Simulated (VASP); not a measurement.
Input of a VASP 6.6.1 run:

INCAR

```
PREC = Accurate
ENCUT = 520
EDIFF = 1E-6
ISMEAR = -1
SIGMA = 0.05
LREAL = F
LASPH = T
NELM = 80
ALGO = Normal
ISIF = 2
LWAVE = F
LCHARG = F
GGA = PE
NBANDS = 12
```

File KPOINTS:

```
Automatic mesh
0
Gamma
  12 12 12
```

Contents of POSCAR:

```
Hg
1.0
    3.0309897186      0.0000000000      0.0000000000
    0.0000000000      3.0309897186      0.0000000000
    0.0000000000      0.0000000000      3.0309897186
Hg
1
Direct
    0.0000000000      0.0000000000      0.0000000000
```

Potentials or basis: VASP PAW PBE potentials, release 64 (Hg).

Command:

```bash
$ cat potpaw_PBE.64/Hg/POTCAR > POTCAR
$ mpirun -np 1 vasp_std > vasp.out
```

(1) What does it give for the band gap on the k mesh?

(2) Predict the pressure.

## Answers

(1) zero (bands 6 and 7 overlap by 5.93 eV).

(2) 1.5 GPa.

Caveat: spin-orbit coupling is left out, which moves the levels of the heavy elements.

Run time: the PBE single point behind this took 5.7 s of wall time on one MPI rank of Intel Xeon 6975P-C (Granite Rapids). The host was shared with other jobs, which can slow a run.
